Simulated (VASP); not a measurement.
Wanted: the native input for a VASP 6.6.1 run.

- Task: single point
- Functional: PBE
- Potentials or basis: VASP PAW PBE potentials, release 64 (Mg, F)
- Cutoff: 520 eV
- k mesh: 12 × 12 × 12
- Occupations: gaussian, width 0.1 eV
- Spin: collinear spin
- Starting moments: [0.0, 0.37, 0.37, 0.37] μB
- Dipole correction: no
- Further INCAR settings: ALGO = Normal; EDIFF = 1e-06; NBANDS = 24

The structure of MgF3 lies in POSCAR:

```
MgF3
1.0
    2.0397531767      1.1776520456      2.9526658496
   -2.0397531767      1.1776520456      2.9526658496
    0.0000000000     -2.3553040913      2.9526658496
Mg F
1 3
Direct
    0.5000000000      0.5000000000      0.5000000000
    0.0000000000      0.0000000000      0.0000000000
    0.7220062589      0.7220062589      0.7220062589
    0.2779937411      0.2779937411      0.2779937411
```

The cell was generated, and may not be a known phase.

The input as run:

INCAR

```
PREC = Accurate ; ENCUT = 520
EDIFF = 1E-6 ; ISMEAR = 0
SIGMA = 0.1 ; LREAL = F
LASPH = T ; NELM = 150
ALGO = Normal ; ISIF = 2
LWAVE = F ; LCHARG = F
ISPIN = 2 ; MAGMOM = 0 0.37 0.37 0.37
LORBIT = 11 ; GGA = PE
NBANDS = 24
```

KPOINTS

```
Automatic mesh
0
Gamma
  12 12 12
```

Potentials or basis: VASP PAW PBE potentials, release 64 (Mg, F).

Command:

```sh
$ cat potpaw_PBE.64/Mg/POTCAR potpaw_PBE.64/F/POTCAR > POTCAR
$ mpirun -np 1 vasp_std > vasp.out
```

It gave:

```yaml
Pressure: -0.6 GPa
Largest_force: 0.004 eV/Å
Band_gap_on_the_k_mesh: zero (filled and empty bands overlap)
Net_moment: 1.00 μB per cell
Site_moments: Mg -0.01; F +0.52, +0.21 (each value once) μB
Valence_electrons_inside_the_program's_atomic_spheres: Mg 0.22; F 5.93, 6.05 (each value once)
```

It took 4.8 min on 1 thread of Intel(R) Xeon(R) Platinum 8375C CPU @ 2.90GHz (Ice Lake) (shared host), peak memory 0.37 GiB.
